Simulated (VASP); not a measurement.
# Ni: single point with revPBE

The system is Ni.

```xyz
2
Lattice="0.0000 2.6381 2.6381 2.6381 0.0000 2.6381 2.6381 2.6381 0.0000" Properties=species:S:1:pos:R:3 pbc="T T T"
Ni    0.6595    0.6595    0.6595
Ni    4.6167    4.6167    4.6167
```

This cell differs from its parent crystal: volume scaled by 1.08.

| Property | Result |
| --- | --- |
| Program | VASP 6.6.1 |
| Task | single point |
| Functional | revPBE |
| Potentials or basis | VASP PAW PBE potentials, release 64 (Ni) |
| Cutoff | 520 eV |
| k mesh | 17 × 17 × 17 |
| Occupations | fermi-dirac, width 0.1 eV |
| Spin | no spin polarisation |

| Property | Result |
| --- | --- |
| Pressure | -5.1 GPa |
| Band gap on the k mesh | zero (band 10 reaches 3.74 eV, above the bottom of band 11 at 3.49 eV) |

Levels at points of the mesh, in eV from the Fermi level:
```
           k point  band 7  band 8  band 9  band 10  band 11  band 12  band 13  band 14
(0.00, 0.00, 0.00)   -0.92   -0.92   -0.92    -0.09    -0.09    11.01    11.01    11.01
```

Run time: 59 s on 1 thread of Intel Xeon 6975P-C, with other jobs on the host, peak memory 0.22 GiB.

Caveat: the PAW data sets were made with another functional, which shifts forces and pressure a little; the run has no spin polarisation. Spin polarisation is off, so any magnetic state and its effect on volume and gap are missing.
